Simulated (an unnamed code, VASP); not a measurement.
# One calculation of BaZrO3, two programs

```
CELL_PARAMETERS angstrom
4.16330 0.00000 0.00000
0.00000 4.16330 0.00000
0.00000 0.00000 4.16330
ATOMIC_POSITIONS crystal
Ba 0.00000 0.00000 0.00000
Zr 0.50000 0.50000 0.50000
O 0.50000 0.50000 0.00000
O 0.50000 0.00000 0.50000
O 0.00000 0.50000 0.50000
```

Change from the starting cell: hydrostatic strain -1.0%.

Alike in both runs: task single point; functional r2SCAN; k mesh 6 × 6 × 6; non-collinear spin, spin-orbit coupling.

|  | VASP | unnamed code |
| --- | --- | --- |
| version | VASP 6.6.1 | unnamed code |
| potentials or method | VASP PAW PBE potentials, release 64 (Ba_sv, Zr_sv, O) | plane waves, PAW |
| plane-wave cutoff (eV) | 520 | 500 |
| occupations | gaussian, width 0.01 eV | fixed |
| valence electrons in the cell | 40 | 40 |

The unnamed code gave:

```
pressure (GPa) : 5.2
```

Task: What did VASP give for the same quantities?

Result: Pressure (GPa): 6.4.

VASP's potentials were made for PBE, not for r2SCAN.

How long it took:

|  | VASP | unnamed code |
| --- | --- | --- |
| wall time | not given | 4 s |
| run on | 1 core | 2 threads |
| processor | virtual AMD Turin | AMD EPYC 7R13 (Zen 3) |
| GPUs | none | 1 NVIDIA H100 GPU |
| launch command | `mpirun -np 1 vasp_ncl > vasp.out` | not recorded |

Each run was timed once on a shared host, so it is rough. A time includes anything else that the run computed. The unnamed code was a development build. These times show the scale of the cost.
